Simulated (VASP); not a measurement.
KCSN, 16 atoms in the cell. The typed cell holds 16 atoms: a = 6.840 Å, b = 6.848 Å, c = 8.015 Å, α = 90.00°, β = 90.00°, γ = 90.00°.  This cell differs from its parent crystal: dynamics (nve) at 1200 K, volume x 1.04, from the last frame before.

```yaml
Program: VASP 6.6.1
Task: single point
Functional: PBEsol
Potentials_or_basis: VASP PAW PBE potentials, release 64 (K_sv, C, S, N)
Cutoff: 520 eV
k_mesh: 2 × 2 × 1, shifted
Occupations: fermi-dirac, width 0.1034 eV
Spin: no spin polarisation
Dipole_correction: no
Further_INCAR_settings: LREAL = Auto; ALGO = Normal; EDIFF = 1e-07; NBANDS = 62
```

Potentials or basis: VASP PAW PBE potentials, release 64 (K_sv, C, S, N).

Run with:

```console
$ cat potpaw_PBE.64/K_sv/POTCAR potpaw_PBE.64/C/POTCAR potpaw_PBE.64/S/POTCAR potpaw_PBE.64/N/POTCAR > POTCAR
$ mpirun -np 1 vasp_std > vasp.out
```

Hardware: 1 thread of Intel(R) Xeon(R) Platinum 8375C CPU @ 2.90GHz (Ice Lake), on a shared host.

Q: How long does it take, and how much memory?

A: Wall time 110 s on 1 thread of Intel(R) Xeon(R) Platinum 8375C CPU @ 2.90GHz (Ice Lake), on a shared host, peak memory 0.43 GiB. Counts: scf iterations 19, k points 2.
